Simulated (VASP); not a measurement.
Wanted: the native input for a VASP 6.6.1 run.

| Quantity | Value |
| --- | --- |
| Task | single point |
| Functional | PBE |
| Potentials or basis | VASP PAW PBE potentials, release 64 (Be, Te, Se) |
| Cutoff | 600 eV |
| k mesh | 6 × 6 × 6 |
| Occupations | gaussian, width 0.02 eV |
| Spin | no spin polarisation |
| Dipole correction | no |
| Further INCAR settings | ALGO = Normal; EDIFF = 1e-06; NBANDS = 26 |

The structure of Be4TeSe3 lies in POSCAR:

```
Be4TeSe3
1.0
    5.3043068391      0.0000000000      0.0000000000
    0.0000000000      5.3043068391      0.0000000000
    0.0000000000      0.0000000000      5.3043068391
Be Te Se
4 1 3
Direct
    0.7402047645      0.2597952355      0.7402047645
    0.2597952355      0.7402047645      0.7402047645
    0.7402047645      0.7402047645      0.2597952355
    0.2597952355      0.2597952355      0.2597952355
    0.0000000000      0.0000000000      0.0000000000
    0.5000000000      0.0000000000      0.5000000000
    0.0000000000      0.5000000000      0.5000000000
    0.5000000000      0.5000000000      0.0000000000
```

These files were run (other wordings do the same):

INCAR

```
SYSTEM = Be4TeSe3
PREC = Accurate
ENCUT = 600
EDIFF = 1E-6
ISMEAR = 0
SIGMA = 0.02
LREAL = .FALSE.
LASPH = .TRUE.
NELM = 120
ALGO = Normal
ISIF = 2
LWAVE = .FALSE.
LCHARG = .FALSE.
GGA = PE
NBANDS = 26
GGA_COMPAT = .FALSE.
```

KPOINTS

```
Automatic mesh
0
G
  6 6 6
  0 0 0
```

Potentials or basis: VASP PAW PBE potentials, release 64 (Be, Te, Se).

Launch:

```console
$ cat potpaw_PBE.64/Be/POTCAR potpaw_PBE.64/Te/POTCAR potpaw_PBE.64/Se/POTCAR > POTCAR
$ mpirun -np 1 vasp_std > vasp.out
```

Results of the run:

- Pressure: 0.2 GPa
- Largest force: 0.009 eV/Å
- Band gap on the k mesh: 2.06 eV

Caveat: spin-orbit coupling is left out, which moves the levels of the heavy elements.

Run time: 99 s on 1 thread of Intel(R) Xeon(R) Processor (Emerald Rapids), on a shared host, peak memory 0.31 GiB.
